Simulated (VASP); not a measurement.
# CrCuO2 (R-3m) in VASP: single point with PBEsol

Aim: the single point of CrCuO2 with PBEsol.

All numbers are computed with VASP 6.6.1; they aren't measurements. Logs are shortened: lines on timing, memory, paths and dates and some standing lists are left out, and cuts for length are marked.

### Step 1. The cell of the first run

Symmetry: R-3m, No. 166, trigonal system. Conventional cell: a = 2.973 Å, b = 2.973 Å, c = 17.100 Å, α = 90.00°, β = 90.00°, γ = 120.00°. Within 2.6 Å of Cr (site symmetry -3m) lie 6 O at 1.99 Å. Within 2.4 Å of Cu (site symmetry -3m) lie 2 O at 1.85 Å. Within 2.4 Å of O (site symmetry 3m) lie 1 Cu at 1.85 Å and 3 Cr at 1.99 Å.

### Step 2. Single point, PBEsol, collinear spin, zero start

INCAR

```
ALGO = Normal
EDIFF = 1E-6
ENCUT = 600
GGA = PS
GGA_COMPAT = False
ISIF = 2
ISMEAR = -1
ISPIN = 2
LASPH = True
LCHARG = False
LMAXMIX = 4
LORBIT = 11
LREAL = False
LWAVE = False
MAGMOM = 0 0 0 0
NBANDS = 30
NELM = 200
NUPDOWN = 0.0
PREC = Accurate
SIGMA = 0.08
```

KPOINTS

```
k-points
0
Gamma
  11 11 11
```

POSCAR

```
CrCuO2
1.0
    1.4867000000      0.8583466452      5.7000000000
   -1.4867000000      0.8583466452      5.7000000000
    0.0000000000     -1.7166932904      5.7000000000
Cr Cu O
1 1 2
Direct
    0.5000000000      0.5000000000      0.5000000000
    0.0000000000      0.0000000000      0.0000000000
    0.1079200000      0.1079200000      0.1079200000
    0.8920800000      0.8920800000      0.8920800000
```

Potentials or basis: VASP PAW PBE potentials, release 64 (Cr_pv, Cu, O).

On the command line:

```console
$ cat potpaw_PBE.64/Cr_pv/POTCAR potpaw_PBE.64/Cu/POTCAR potpaw_PBE.64/O/POTCAR > POTCAR
$ mpirun -np 1 vasp_std > vasp.out
```

OUTCAR:

```text
EDIFF = 1E-6
   ENCUT = 600
   GGA = PS
   ISIF = 2
   ISMEAR = -1
   ISPIN = 2
   LASPH = True
   LORBIT = 11
   LREAL = False
   NELM = 200
   NUPDOWN = 0.0
   PREC = Accurate

 ion  position               nearest neighbor table
   1  0.500  0.500  0.500-   3 1.99   4 1.99   3 1.99   3 1.99   4 1.99   4 1.99
   2  0.000  0.000  0.000-   3 1.85   4 1.85
   3  0.108  0.108  0.108-   2 1.85   1 1.99   1 1.99   1 1.99
   4  0.892  0.892  0.892-   2 1.85   1 1.99   1 1.99   1 1.99

  LATTYP: Found a trigonal (rhomboedric) cell.
 ALAT       =     5.9529014651
 COS(alpha) =     0.8752561078

  Lattice vectors:

 A1 = (   1.4867000000,   0.8583466452,   5.7000000000)
 A2 = (  -1.4867000000,   0.8583466452,   5.7000000000)
 A3 = (   0.0000000000,  -1.7166932904,   5.7000000000)

Analysis of symmetry for initial positions (statically):
=====================================================================
 Subroutine PRICEL returns:
 Original cell was already a primitive cell.

 Routine SETGRP: Setting up the symmetry group for a
 trigonal (rhombohedral) supercell.

 Subroutine GETGRP returns: Found 12 space group operations
 (whereof 12 operations were pure point group operations)
 out of a pool of 12 trial point group operations.

The static configuration has the point symmetry D_3d.

Analysis of symmetry for dynamics (positions and initial velocities):
=====================================================================
 Subroutine PRICEL returns:
 Original cell was already a primitive cell.

 Routine SETGRP: Setting up the symmetry group for a
 trigonal (rhombohedral) supercell.

 Subroutine GETGRP returns: Found 12 space group operations
 (whereof 12 operations were pure point group operations)
 out of a pool of 12 trial point group operations.

The dynamic configuration has the point symmetry D_3d.

Analysis of structural, dynamic, and magnetic symmetry:
=====================================================================
 Subroutine PRICEL returns:
 Original cell was already a primitive cell.

 Routine SETGRP: Setting up the symmetry group for a
 trigonal (rhombohedral) supercell.

 Subroutine GETGRP returns: Found 12 space group operations
 (whereof 12 operations were pure point group operations)
 out of a pool of 12 trial point group operations.

The overall configuration has the point symmetry D_3d.

 Subroutine INISYM returns: Found 12 space group operations
 (whereof 12 operations are pure point group operations),
 and found     1 'primitive' translations

----------------------------------------------------------------------------------------

                                     Primitive cell

  volume of cell :      43.6428

  direct lattice vectors                    reciprocal lattice vectors
     1.486700000  0.858346645  5.700000000     0.336315329  0.194171746  0.058479532
    -1.486700000  0.858346645  5.700000000    -0.336315329  0.194171746  0.058479532
     0.000000000 -1.716693290  5.700000000     0.000000000 -0.388343492  0.058479532

  length of vectors
     5.952901465  5.952901465  5.952901465     0.392721941  0.392721941  0.392721941

  position of ions in fractional coordinates (direct lattice)
     0.500000000  0.500000000  0.500000000
     0.000000000  0.000000000  0.000000000
     0.107920000  0.107920000  0.107920000
     0.892080000  0.892080000  0.892080000

  ion indices of the primitive-cell ions
   primitive index   ion index
                 1           1
                 2           2
                 3           3
                 4           4

----------------------------------------------------------------------------------------

 KPOINTS: k-points

Automatic generation of k-mesh.
 Grid dimensions read from file:
 generate k-points for:   11   11   11

 Generating k-lattice:

  Cartesian coordinates                     Fractional coordinates (reciprocal lattice)
     0.030574121  0.017651977  0.005316321     0.090909091  0.000000000  0.000000000
    -0.030574121  0.017651977  0.005316321     0.000000000  0.090909091  0.000000000
     0.000000000 -0.035303954  0.005316321     0.000000000  0.000000000  0.090909091

  Length of vectors
     0.035701995  0.035701995  0.035701995

  Shift w.r.t. Gamma in fractional coordinates (k-lattice)
     0.000000000  0.000000000  0.000000000

 Subroutine IBZKPT returns following result:
 ===========================================

 Found    146 irreducible k-points:

 Following reciprocal coordinates:
            Coordinates               Weight
  0.000000  0.000000  0.000000      1.000000
  0.090909  0.000000  0.000000      6.000000
  0.181818 -0.000000  0.000000      6.000000
  0.272727  0.000000  0.000000      6.000000
  0.363636  0.000000  0.000000      6.000000
  0.454545  0.000000  0.000000      6.000000
[... 16 lines left out ...]
 -0.272727  0.181818  0.000000     12.000000
 -0.181818  0.181818  0.000000      6.000000
 [... further k-points ...]
   k-points           NKPTS =    146   k-points in BZ     NKDIM =    146   number of bands    NBANDS=     30
   number of dos      NEDOS =    301   number of ions     NIONS =      4
   total plane-waves  NPLWV = 110592
   dimension x,y,z NGX =    48 NGY =   48 NGZ =   48
   dimension x,y,z NGXF=    96 NGYF=   96 NGZF=   96
   ions per type =               1   1   2
   NGX,Y,Z   is equivalent  to a cutoff of  13.40, 13.40, 13.40 a.u.
   NGXF,Y,Z  is equivalent  to a cutoff of  26.81, 26.81, 26.81 a.u.
 SYSTEM =  unknown system
   PREC   = accura    normal or accurate (medium, high low for compatibility)
   ISTART =      0    job   : 0-new  1-cont  2-samecut
   ICHARG =      2    charge: 1-file 2-atom 10-const
   ISPIN  =      2    spin polarized calculation?
   LNONCOLLINEAR =      F non collinear calculations
   LSORBIT =      F    spin-orbit coupling
   LASPH  =      T    aspherical Exc in radial PAW
   ENCUT  =  600.0 eV  44.10 Ry    6.64 a.u.  11.89 11.89 11.89*2*pi/ulx,y,z
   NELM   =    200;   NELMIN=  2; NELMDL= -5     # of ELM steps
   EDIFF  = 0.1E-05   stopping-criterion for ELM
   LREAL  =      F    real-space projection
   EDIFFG = 0.1E-04   stopping-criterion for IOM
   NSW    =      0    number of steps for IOM
   IBRION =     -1    ionic relax: 0-MD 1-quasi-New 2-CG
   NFREE  =      0    steps in history (QN), initial steepest desc. (CG)
   ISIF   =      2    stress and relaxation
   ISYM   =      2    0-nonsym 1-usesym 2-fastsym
   POTIM  = 0.5000    time-step for ionic-motion
   TEBEG  =    0.0;   TEEND  =   0.0 temperature during run
   PSTRESS=    0.0 pullay stress
   NELECT =      35.0000    total number of electrons
   NUPDOWN=       0.0000    fix difference up-down
   EMIN   =  10.00;   EMAX   =-10.00  energy-range for DOS
   EFERMI =   0.00;   METHOD = LEGACY
   ISMEAR =    -1;   SIGMA  =   0.08  broadening in eV -4-tet -1-fermi 0-gaus
   EFERMI_NEDOS =   21; number of points for ismear=-14 and -15
   IALGO  =     38    algorithm
   IMIX   =      4    mixing-type and parameters
     AMIX     =   0.40;   BMIX     =  1.00
     AMIX_MAG =   1.60;   BMIX_MAG =  1.00
  volume/ion in A,a.u.               =      10.91        73.63
  Fermi-wavevector in a.u.,A,eV,Ry     =   1.520992  2.874257 31.475925  2.313415
  Thomas-Fermi vector in A             =   2.629767
   LORBIT       =     11    0 simple, 1 ext, 2 COOP (PROOUT), +10 PAW based schemes
   GGA     = PS    functional components
   LHFCALC =     F    Hartree Fock is set to
   AEXX    =    0.0000 exact exchange contribution
   IVDW    =     0    specifies the selected vdW correction
   LEPSILON=     F    determine dielectric tensor
   LRPA    =     F    only Hartree local field effects (RPA)
 spin polarized calculation
  energy-cutoff  :      600.00
  volume of cell :       43.64
 maximum number of plane-waves:      1475
   NGX = 23   NGY = 23   NGZ = 23

 number of electron      34.9999996 magnetization       0.0000000

 number of electron      34.9999997 magnetization      -0.0000000

 Free energy of the ion-electron system (eV)
  ---------------------------------------------------
  ext. energy  EPLUGINS =         0.00000000
  ---------------------------------------------------
  free energy    TOTEN  =       -29.48190803 eV

  energy without entropy =      -29.37044380  energy(sigma->0) =      -29.42617591

 E-fermi :   6.3728     XC(G=0): -11.9130

 val. band max:        6.3719504904   @ k =  -0.4545   0.2727   0.1818
 cond. band min:       6.3761186626   @ k =   0.1818   0.1818   0.0000
 fundamental gap:      0.0041681722
 Fermi energy:         6.3729858076

 spin component 1

 k-point     1 :       0.0000    0.0000    0.0000
  band No.  band energies     occupation
      1     -37.4034      1.00000
      2     -37.4034      1.00000
      3     -37.2242      1.00000
      4     -14.4516      1.00000
      5     -12.9325      1.00000
      6      -2.3925      1.00000
[... 757 lines left out ...]
     28      19.1645      0.00000
     29      20.3190      0.00000

 [... further k-points ...]

 spin component 2

 k-point     1 :       0.0000    0.0000    0.0000
  band No.  band energies     occupation
      1     -37.4039      1.00000
      2     -37.4039      1.00000
      3     -37.2232      1.00000
      4     -14.4516      1.00000
      5     -12.9325      1.00000
      6      -2.3924      1.00000
[... 757 lines left out ...]
     28      19.1646      0.00000
     29      20.3188      0.00000

 [... further k-points ...]

 [bands above 29 left out]

------------------------ aborting loop because EDIFF is reached ----------------------------------------

  FORCE on cell =-STRESS in cart. coord.  units (eV):
  Direction    XX          YY          ZZ          XY          YZ          ZX
  --------------------------------------------------------------------------------------
  -------------------------------------------------------------------------------------
  Total       -4.4587804     -4.4587804     -0.0665803      0.0000000      0.0000000      0.0000000
  in kB     -163.6871178   -163.6871178     -2.4442404      0.0000000      0.0000000      0.0000000
  external PRESSURE =    -109.9394920 kB  Pullay stress =       0.0000000 kB

 VOLUME and BASIS-vectors are now :
 -----------------------------------------------------------------------------
  energy-cutoff  :      600.00
  volume of cell :       43.64
      direct lattice vectors                 reciprocal lattice vectors
     1.486700000  0.858346645  5.700000000     0.336315329  0.194171746  0.058479532
    -1.486700000  0.858346645  5.700000000    -0.336315329  0.194171746  0.058479532
     0.000000000 -1.716693290  5.700000000     0.000000000 -0.388343492  0.058479532

 POSITION                                       TOTAL-FORCE (eV/Angst)
 -----------------------------------------------------------------------------------
      0.00000      0.00000      8.55000         0.000000      0.000000     -0.000000
      0.00000      0.00000      0.00000         0.000000      0.000000      0.000000
      0.00000      0.00000      1.84543         0.000000     -0.000000     -0.261870
      0.00000      0.00000     15.25457         0.000000     -0.000000      0.261870
 -----------------------------------------------------------------------------------
    total drift:                                0.000000      0.000000     -0.000000

  FREE ENERGIE OF THE ION-ELECTRON SYSTEM (eV)
  ---------------------------------------------------
  free  energy   TOTEN  =       -29.4819080295 eV

  energy  without entropy=      -29.3704437978  energy(sigma->0) =      -29.42617591

 total charge

# of ion       s       p       d       tot
------------------------------------------
    1        0.305   6.347   4.125  10.777
    2        0.430   0.321   9.206   9.957
    3        1.547   3.455   0.000   5.002
    4        1.547   3.455   0.000   5.002
--------------------------------------------------
tot          3.829  13.578  13.331  30.738

 magnetization (x)

# of ion       s       p       d       tot
------------------------------------------
    1       -0.000  -0.000   0.000  -0.000
    2        0.000   0.000   0.000   0.000
    3        0.000  -0.000   0.000  -0.000
    4        0.000  -0.000   0.000  -0.000
--------------------------------------------------
tot          0.000  -0.000   0.000  -0.000
```

It took 33 min on 1 thread of Oxide Virtual Turin-like, shared host; peak memory 0.62 GiB.

What came out:

* Free energy: -29.4819 eV
* Pressure: -11.0 GPa
* Largest force: 0.262 eV/Å
* Net moment: 0.00 μB per cell
* Valence electrons inside the program's atomic spheres: Cr 10.78; Cu 9.96; O 5.00

Forces on the atoms (eV/Å):
```
Cr   0.000  0.000  0.000
Cu   0.000  0.000  0.000
O    0.000  0.000 -0.262
O    0.000  0.000  0.262
```

Stress tensor (GPa, compression positive):
```
-16.37   0.00   0.00
  0.00 -16.37   0.00
  0.00   0.00  -0.24
```

Caveat: the stress differs along the axes, from -16 to -0 GPa; the PAW data sets were made with another functional, which shifts forces and pressure a little; the total moment is fixed, so each spin has its own Fermi level.
